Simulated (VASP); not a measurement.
# HfTe6Mo (Pm-3) in VASP: single point with PBE

Aim: the single point of HfTe6Mo with PBE.

All numbers are computed with VASP 6.6.1; they aren't measurements. Logs are shortened: lines on timing, memory, paths and dates and some standing lists are left out, and cuts for length are marked.

**1. The cell of the first run**

Symmetry: Pm-3, No. 200, cubic system. Conventional cell: a = 5.851 Å, b = 5.851 Å, c = 5.851 Å, α = 90.00°, β = 90.00°, γ = 90.00°. Within 4.3 Å of Hf (site symmetry m-3) lie 12 Te at 3.28 Å. Within 3.8 Å of Te (site symmetry mm2) lie 10 Te at 2.89 to 3.58 Å and 2 Mo at 3.26 Å and 2 Hf at 3.28 Å. Within 4.3 Å of Mo (site symmetry m-3) lie 12 Te at 3.26 Å.

The cell was generated, and may not be a known phase.

**2. Single point, PBE**

Input file INCAR:

```
SYSTEM = HfTe6Mo
PREC = Accurate
ENCUT = 500
EDIFF = 1E-6
ISMEAR = 0
SIGMA = 0.2
LREAL = .FALSE.
LASPH = .TRUE.
NELM = 120
ALGO = Normal
ISIF = 2
LWAVE = .FALSE.
LCHARG = .TRUE.
GGA = PE
LELF = .TRUE.
LVHAR = .TRUE.
NBANDS = 40
GGA_COMPAT = .FALSE.
```

Input file KPOINTS:

```
Automatic mesh
0
G
  3 3 3
  0 0 0
```

Input file POSCAR:

```
HfTe6Mo
1.0
    5.8514143520      0.0000000000      0.0000000000
    0.0000000000      5.8514143520      0.0000000000
    0.0000000000      0.0000000000      5.8514143520
Hf Te Mo
1 6 1
Direct
    0.5000000000      0.5000000000      0.5000000000
    0.2468738235      0.0000000000      0.5000000000
    0.7531261765      0.0000000000      0.5000000000
    0.5000000000      0.2468738235      0.0000000000
    0.5000000000      0.7531261765      0.0000000000
    0.0000000000      0.5000000000      0.2468738235
    0.0000000000      0.5000000000      0.7531261765
    0.0000000000      0.0000000000      0.0000000000
```

Potentials or basis: VASP PAW PBE potentials, release 64 (Hf_pv, Te, Mo_sv).

Started as:

```console
> cat potpaw_PBE.64/Hf_pv/POTCAR potpaw_PBE.64/Te/POTCAR potpaw_PBE.64/Mo_sv/POTCAR > POTCAR
> mpirun -np 1 vasp_std > vasp.out
```

OUTCAR:

```text
SYSTEM = HfTe6Mo
   PREC = Accurate
   ENCUT = 500
   EDIFF = 1E-6
   ISMEAR = 0
   LREAL = .FALSE.
   LASPH = .TRUE.
   NELM = 120
   ISIF = 2
   GGA = PE

 ion  position               nearest neighbor table
   1  0.500  0.500  0.500-   2 3.28   3 3.28   4 3.28   5 3.28   6 3.28   7 3.28   4 3.28   5 3.28
                             2 3.28   3 3.28   6 3.28   7 3.28
   2  0.247  0.000  0.500-   3 2.89   3 2.96   8 3.26   8 3.26   1 3.28   1 3.28   4 3.58   5 3.58
                             5 3.58   4 3.58   7 3.58   6 3.58   6 3.58   7 3.58
   3  0.753  0.000  0.500-   2 2.89   2 2.96   8 3.26   8 3.26   1 3.28   1 3.28   5 3.58   5 3.58
                             4 3.58   4 3.58   6 3.58   6 3.58   7 3.58   7 3.58
   4  0.500  0.247  0.000-   5 2.89   5 2.96   8 3.26   8 3.26   1 3.28   1 3.28   2 3.58   2 3.58
                             3 3.58   3 3.58   7 3.58   6 3.58   7 3.58   6 3.58
   5  0.500  0.753  0.000-   4 2.89   4 2.96   8 3.26   8 3.26   1 3.28   1 3.28   2 3.58   3 3.58
                             3 3.58   2 3.58   6 3.58   6 3.58   7 3.58   7 3.58
   6  0.000  0.500  0.247-   7 2.89   7 2.96   8 3.26   8 3.26   1 3.28   1 3.28   2 3.58   3 3.58
                             2 3.58   3 3.58   4 3.58   5 3.58   4 3.58   5 3.58
   7  0.000  0.500  0.753-   6 2.89   6 2.96   8 3.26   8 3.26   1 3.28   1 3.28   3 3.58   4 3.58
                             2 3.58   3 3.58   5 3.58   2 3.58   4 3.58   5 3.58
   8  0.000  0.000  0.000-   2 3.26   3 3.26   4 3.26   5 3.26   6 3.26   7 3.26   2 3.26   3 3.26
                             6 3.26   7 3.26   4 3.26   5 3.26

  LATTYP: Found a simple cubic cell.
 ALAT       =     5.8514143520

  Lattice vectors:

 A1 = (   5.8514143520,   0.0000000000,   0.0000000000)
 A2 = (   0.0000000000,   5.8514143520,   0.0000000000)
 A3 = (   0.0000000000,   0.0000000000,   5.8514143520)

Analysis of symmetry for initial positions (statically):
=====================================================================
 Subroutine PRICEL returns:
 Original cell was already a primitive cell.

 Routine SETGRP: Setting up the symmetry group for a
 simple cubic supercell.

 Subroutine GETGRP returns: Found 24 space group operations
 (whereof 24 operations were pure point group operations)
 out of a pool of 48 trial point group operations.

The static configuration has the point symmetry T_h .

Analysis of symmetry for dynamics (positions and initial velocities):
=====================================================================
 Subroutine PRICEL returns:
 Original cell was already a primitive cell.

 Routine SETGRP: Setting up the symmetry group for a
 simple cubic supercell.

[... 103 lines left out ...]
   POTIM  = 0.5000    time-step for ionic-motion
   TEBEG  =    0.0;   TEEND  =   0.0 temperature during run
   PSTRESS=    0.0 pullay stress
   NELECT =      60.0000    total number of electrons
   NUPDOWN=      -1.0000    fix difference up-down
   EMIN   =  10.00;   EMAX   =-10.00  energy-range for DOS
   EFERMI =   0.00;   METHOD = LEGACY
   ISMEAR =     0;   SIGMA  =   0.20  broadening in eV -4-tet -1-fermi 0-gaus
   EFERMI_NEDOS =   21; number of points for ismear=-14 and -15
   IALGO  =     38    algorithm
   IMIX   =      4    mixing-type and parameters
     AMIX     =   0.40;   BMIX     =  1.00
     AMIX_MAG =   1.60;   BMIX_MAG =  1.00
  volume/ion in A,a.u.               =      25.04       169.00
  Fermi-wavevector in a.u.,A,eV,Ry     =   1.095295  2.069807 16.322513  1.199671
  Thomas-Fermi vector in A             =   2.231616
   LORBIT       =      0    0 simple, 1 ext, 2 COOP (PROOUT), +10 PAW based schemes
   GGA     = PE    functional components
   LHFCALC =     F    Hartree Fock is set to
   AEXX    =    0.0000 exact exchange contribution
   IVDW    =     0    specifies the selected vdW correction
   LEPSILON=     F    determine dielectric tensor
   LRPA    =     F    only Hartree local field effects (RPA)
 non-spin polarized calculation
 Gauss-broadening in eV      SIGMA  =   0.20
  energy-cutoff  :      500.00
  volume of cell :      200.35
 maximum number of plane-waves:      5106
 NGX is ok and might be reduce to    48

 number of electron      60.0000001 magnetization

 Free energy of the ion-electron system (eV)
  ---------------------------------------------------
  ext. energy  EPLUGINS =         0.00000000
  ---------------------------------------------------
  free energy    TOTEN  =       -36.99007755 eV

  energy without entropy =      -36.89930737  energy(sigma->0) =      -36.94469246

 E-fermi :   8.8987     XC(G=0): -10.6695

 val. band max:        8.8951570623   @ k =   0.0000   0.0000   0.0000
 cond. band min:       8.9367135865   @ k =   0.3333   0.0000   0.0000
 fundamental gap:      0.0415565242
 Fermi energy:         8.8986536431

 k-point     1 :       0.0000    0.0000    0.0000
  band No.  band energies     occupation
      1     -52.3699      2.00000
      2     -26.4274      2.00000
      3     -26.4274      2.00000
      4     -26.4274      2.00000
      5     -23.3272      2.00000
      6     -23.3272      2.00000
[... 161 lines left out ...]
     39      10.8667      0.00000
     40      10.9254      0.00000

------------------------ aborting loop because EDIFF is reached ----------------------------------------

  FORCE on cell =-STRESS in cart. coord.  units (eV):
  Direction    XX          YY          ZZ          XY          YZ          ZX
  --------------------------------------------------------------------------------------
  -------------------------------------------------------------------------------------
  Total       -0.2262959     -0.2262959     -0.2262959     -0.0000000      0.0000000      0.0000000
  in kB       -1.8096921     -1.8096921     -1.8096921     -0.0000000      0.0000000      0.0000000
  external PRESSURE =      -1.8096921 kB  Pullay stress =       0.0000000 kB

 VOLUME and BASIS-vectors are now :
 -----------------------------------------------------------------------------
  energy-cutoff  :      500.00
  volume of cell :      200.35
      direct lattice vectors                 reciprocal lattice vectors
     5.851414352  0.000000000  0.000000000     0.170898853  0.000000000  0.000000000
     0.000000000  5.851414352  0.000000000     0.000000000  0.170898853  0.000000000
     0.000000000  0.000000000  5.851414352     0.000000000  0.000000000  0.170898853

 POSITION                                       TOTAL-FORCE (eV/Angst)
 -----------------------------------------------------------------------------------
      2.92571      2.92571      2.92571         0.000000      0.000000      0.000000
      1.44456      0.00000      2.92571         0.012320      0.000000     -0.000000
      4.40685      0.00000      2.92571        -0.012320     -0.000000      0.000000
      2.92571      1.44456      0.00000        -0.000000      0.012320     -0.000000
      2.92571      4.40685      0.00000         0.000000     -0.012320      0.000000
      0.00000      2.92571      1.44456        -0.000000      0.000000      0.012320
      0.00000      2.92571      4.40685         0.000000     -0.000000     -0.012320
      0.00000      0.00000      0.00000         0.000000      0.000000      0.000000
 -----------------------------------------------------------------------------------
    total drift:                                0.000000     -0.000000      0.000000

  FREE ENERGIE OF THE ION-ELECTRON SYSTEM (eV)
  ---------------------------------------------------
  free  energy   TOTEN  =       -36.9900775521 eV

  energy  without entropy=      -36.8993073736  energy(sigma->0) =      -36.94469246
```

stdout:

```text
POSCAR found type information on POSCAR HfTeMo
 POSCAR found :  3 types and       8 ions
 scaLAPACK will be used
 LDA part: xc-table for (Slater+PW92), standard interpolation
 POSCAR, INCAR and KPOINTS ok, starting setup
 FFT: planning ... GRIDC
 FFT: planning ... GRID_SOFT
 FFT: planning ... GRID
 WAVECAR not read
 entering main loop
```

Wall time 68 s (1 thread of Intel Xeon (Emerald Rapids), shared host); peak memory 0.33 GiB.

What came out:

* Free energy: -36.9901 eV
* Pressure: -0.2 GPa
* Largest force: 0.012 eV/Å
* Band gap on the k mesh: zero (bands 30 and 31 overlap by 0.17 eV)

Forces on the atoms (eV/Å):
```
Hf   0.000  0.000  0.000
Te   0.012  0.000  0.000
Te  -0.012  0.000  0.000
Te   0.000  0.012  0.000
Te   0.000 -0.012  0.000
Te   0.000  0.000  0.012
Te   0.000  0.000 -0.012
Mo   0.000  0.000  0.000
```

Levels at points of the mesh, in eV from the Fermi level:
```tsv
k point	band 28	band 29	band 30	band 31	band 32	band 33
(0.00, 0.00, 0.00)	-1.73	0.00	0.00	0.90	1.57	1.57
```

Caveat: spin-orbit coupling is left out, which moves the levels of the heavy elements.

The gap in the log of VASP goes by the Fermi energy; the results here count the filled bands.